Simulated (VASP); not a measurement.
Input of a VASP 6.6.1 run:

The input INCAR:

```
SYSTEM = Ga8Sb3P5
ALGO = Normal
EDIFF = 1E-6
ENCUT = 500
GGA = PS
GGA_COMPAT = .FALSE.
ISIF = 2
ISMEAR = 0
LASPH = .TRUE.
LCHARG = .FALSE.
LREAL = .FALSE.
LWAVE = .FALSE.
NBANDS = 86
NELM = 120
PREC = Accurate
SIGMA = 0.01
```

KPOINTS

```
k-points
0
G
  4 4 4
  0 0 0
```

The input POSCAR:

```
Ga8Sb3P5
1.0
    0.0000000000      5.6855452066      5.7077734302
    5.6855452066      0.0000000000      5.7077734302
    5.6855452066      5.6855452066      0.0000000000
Ga Sb P
8 3 5
Direct
   -0.0145258107     -0.0145258107      0.0140770985
   -0.0145258107     -0.0145258107      0.5149745230
    0.0140770985      0.5149745230     -0.0145258107
   -0.0075445880      0.5180428310      0.4947508785
    0.5149745230      0.0140770985     -0.0145258107
    0.5180428310     -0.0075445880      0.4947508785
    0.4947508785      0.4947508785     -0.0075445880
    0.4947508785      0.4947508785      0.5180428310
    0.1250000000      0.1250000000      0.1250000000
    0.1245935621      0.1245935621      0.6254064379
    0.6254064379      0.6254064379      0.1245935621
    0.1253139796      0.6246860204      0.1253139796
    0.1253139796      0.6246860204      0.6246860204
    0.6246860204      0.1253139796      0.1253139796
    0.6246860204      0.1253139796      0.6246860204
    0.6250000000      0.6250000000      0.6250000000
```

Potentials or basis: VASP PAW PBE potentials, release 64 (Ga_d, Sb, P).

Launch:

```bash
$ cat potpaw_PBE.64/Ga_d/POTCAR potpaw_PBE.64/Sb/POTCAR potpaw_PBE.64/P/POTCAR > POTCAR
$ mpirun -np 1 vasp_std > vasp.out
```

What does it give for the pressure?

0.1 GPa.

What does it give for the largest force?

0.023 eV/Å.

What does it give for the band gap on the k mesh?

Zero (filled and empty bands touch).

Forces in eV/Å, atoms in the order of the input:
```
Ga   0.002  0.002 -0.023
Ga  -0.002 -0.002 -0.023
Ga  -0.002  0.002  0.023
Ga   0.007 -0.007  0.005
Ga   0.002 -0.002  0.023
Ga  -0.007  0.007  0.005
Ga  -0.007 -0.007 -0.005
Ga   0.007  0.007 -0.005
Sb   0.000  0.000  0.000
Sb   0.000  0.000  0.004
Sb   0.000  0.000 -0.004
P    0.000 -0.005  0.000
P    0.005  0.000  0.000
P   -0.005  0.000  0.000
P    0.000  0.005  0.000
P    0.000  0.000  0.000
```

Caveat: semilocal functionals underestimate gaps, and a narrow one can read as zero; the PAW data sets were made with another functional, which shifts forces and pressure a little; spin-orbit coupling is left out, which moves the levels of the heavy elements.

The PBEsol single point behind this (16 atoms in its input) took 21 min on one MPI rank of virtual AMD Turin. The host was shared with other jobs.
